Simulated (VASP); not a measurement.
Here is a VASP 6.6.1 calculation.

INCAR

```
SYSTEM = Be
PREC = Accurate ; ENCUT = 520
EDIFF = 1E-6 ; ISMEAR = -1
SIGMA = 0.1 ; LREAL = .False.
LASPH = .True. ; NELM = 100
ALGO = Normal ; ISIF = 2
LWAVE = .False. ; LCHARG = .False.
GGA = PS ; NBANDS = 9
```

KPOINTS

```
regular mesh
0
Gamma
  24 24 14
  0 0 0
```

POSCAR

```
Be
1.0
    2.1777539202      0.0000000000      0.0000000000
   -1.0888769601      1.8859902180      0.0000000000
    0.0000000000      0.0000000000      3.4454365512
Be
2
Direct
    0.3333333333      0.6666666667      0.2500000000
    0.6666666667      0.3333333333      0.7500000000
```

Potentials or basis: VASP PAW PBE potentials, release 64 (Be).

Command:

```console
$ cat potpaw_PBE.64/Be/POTCAR > POTCAR
$ mpirun -np 1 vasp_std > vasp.out
```

**Question.** What does it give for the band gap on the k mesh?

**Answer.** Zero (bands 2 and 3 overlap by 2.20 eV).

**Question.** What does it give for the pressure?

**Answer.** 15.5 GPa.

Stress tensor (GPa, compression positive):
```
15.47  0.00  0.00
 0.00 15.47  0.00
 0.00  0.00 15.54
```

Caveat: the cell stands under pressure; the PAW data sets were made with another functional, which shifts forces and pressure a little.

The PBEsol single point behind this (2 atoms in its input) took 16 s on one MPI rank of Intel Xeon 6975P-C (Granite Rapids). The host was shared with other jobs.
